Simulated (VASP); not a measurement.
Crystal: KF.

```xyz
4
Lattice="4.3505 0.0000 0.0000 -2.1752 3.7676 0.0000 0.0000 0.0000 5.3325" Properties=species:S:1:pos:R:3 pbc="T T T"
K     0.0000    2.5117   -0.3333
K     2.1752    1.2559    2.3330
F     0.0000    2.5117    2.3330
F     2.1752    1.2559    4.9992
```

This cell differs from its parent crystal: epitaxial xy strain -3.0%.

Base run:

| Property | Result |
| --- | --- |
| Program | VASP 6.6.1 |
| Functional | r2SCAN |
| Potentials or basis | VASP PAW PBE potentials, release 64 (K_sv, F) |
| Cutoff | 520 eV |
| k mesh | 6 × 6 × 6 |
| Occupations | gaussian, width 0.01 eV |
| Spin | no spin polarisation |

Its results: band gap on the k mesh 6.14 eV (least direct gap 6.15 eV); pressure 1.5 GPa.

Problem. The run is repeated on the same cell with these changes: functional from r2SCAN to PBE; occupations from gaussian, width 0.01 eV to fermi-dirac, width 0.02 eV. What comes out?

Solution. Band gap on the k mesh 5.57 eV (least direct gap 5.58 eV); pressure 2.9 GPa.

Caveats: the structure was generated, so it needn't be the stable form of KF; the PAW data sets were made with another functional, which shifts forces and pressure a little (at least some runs).

A k mesh can miss the band edges.

Wall time of the runs with 4 atoms in the input: PBE single point, 34 s; r2SCAN single point, 2.2 min. They ran on one MPI rank of Intel Xeon Platinum 8488C (Sapphire Rapids). Launch command: `mpirun -np 1 vasp_std > vasp.out`. The times give a sense of scale, and aren't a controlled comparison. The hosts were shared with other jobs, which can slow a run.
